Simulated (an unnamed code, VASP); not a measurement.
**Two plane-wave programs on GeBiH3**

```xyz
10
Lattice="-2.8795 2.8795 3.8136 2.8795 -2.8795 3.8136 2.8795 2.8795 -3.8136" Properties=species:S:1:pos:R:3 pbc="T T T"
Ge    0.0000    0.0000    3.8136
Ge    0.0000    0.0000    0.0000
Bi    0.0000    2.8795    1.9068
Bi    2.8795    0.0000    1.9068
H     1.9653   -0.9143    3.8136
H     0.9143    1.9653    3.8136
H     0.0000    0.0000    5.7204
H     0.9143    3.7938    0.0000
H     1.9653    0.9143    0.0000
H     0.0000    0.0000    1.9068
```

Alike in both runs: functional PBE; k mesh 4 × 4 × 4; occupations gaussian, width 0.1 eV; no spin polarisation.

The unnamed code relaxed the structure, and its values are those at the end. VASP's run is a single point on that final structure, the one shown.

```csv
,VASP,unnamed code
version,VASP 6.6.1,unnamed code
potentials or method,"VASP PAW PBE potentials, release 64 (Ge_d, Bi_d, H)","scalar-relativistic, plane waves, PAW"
plane-wave cutoff (eV),520,420
valence electrons in the cell,64,64
```

The unnamed code gave:

| Quantity | Value |
| --- | --- |
| gap on the k mesh at the Fermi level (eV) | none |
| pressure (GPa) | 0.0 |

Task: Which values does VASP return?

Result: gap on the k mesh at the Fermi level (eV): none; pressure (GPa): -0.1.

A gap of «none» marks a metal or a gap that the smearing closes.

The k mesh is coarse, so the values compare programs but aren't converged. Neither program's run includes spin-orbit coupling.

Run times:

|  | unnamed code | VASP |
| --- | --- | --- |
| wall time | 115 s | not given |
| run on | 1 thread | 1 core |
| processor | Intel Xeon at 2.5 GHz (Skylake/Cascade Lake) | AMD EPYC 9R45 (Zen 5) |
| launch command | `dft run input.yaml --threads 1 --pin off --max-ram 2560MiB --backend cpu --events-out ev --progress --plain --runs-dir out` | `mpirun -np 1 vasp_std > vasp.out` |

Each time is that of a single run on a shared host, so it is rough. The unnamed code's time covers its whole relaxation, of 11 steps. The unnamed code was a development build. These times show the scale of the cost.
